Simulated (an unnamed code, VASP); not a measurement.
## One calculation of Al, two programs

```xyz
8
Lattice="-1.6064 1.6064 -1.6064 -3.2129 -3.2129 0.0000 -6.9612 4.8193 6.9612" Properties=species:S:1:pos:R:3 pbc="T T T"
Al   -2.9117   -0.3012   -0.5020
Al   -4.5181    4.5181    7.5302
Al   -4.5181    1.3052    1.1044
Al   -1.3052    1.3052    1.1044
Al   -4.5181    1.3052    4.3173
Al   -2.9117    2.9117    2.7109
Al   -6.1245    2.9117    5.9237
Al   -4.5181    4.5181    4.3173
```

Alike in both runs: task single point; functional PBEsol; k mesh 21 × 13 × 6; occupations gaussian, width 0.15 eV; no spin polarisation.

```csv
,VASP,unnamed code
version,VASP 6.6.1,unnamed code
potentials or method,"VASP PAW PBE potentials, release 64 (Al)","scalar-relativistic, plane waves, PAW"
plane-wave cutoff (eV),500,420
valence electrons in the cell,24,24
```

```tsv
	VASP	unnamed code	unnamed code less VASP
gap on the k mesh at the Fermi level (eV)	none	none	-
pressure (GPa)	11.9	11.8	-0.06
traceless stress, the component that is largest in VASP (GPa)	14.84	14.87	+0.032
rms of the force components (eV/Å)	4.741	4.746	+0.0056
```

VASP's potentials were made for PBE, not for PBEsol. Atom by atom the forces differ by 0.007 eV/Å (rms over components). A gap of «none» marks a metal or a gap that the smearing closes.

Run times:

- unnamed code: 20 s of wall time on 2 threads of an AMD EPYC 9R45 (Zen 5), started by `dft run input.yaml --threads 2 --pin off --max-ram 5120MiB --backend cpu --events-out ev --progress --plain --runs-dir out`.

Each run was timed once on a host shared with other jobs, which can slow it. A time includes anything else that the run computed. The unnamed code was a development build.
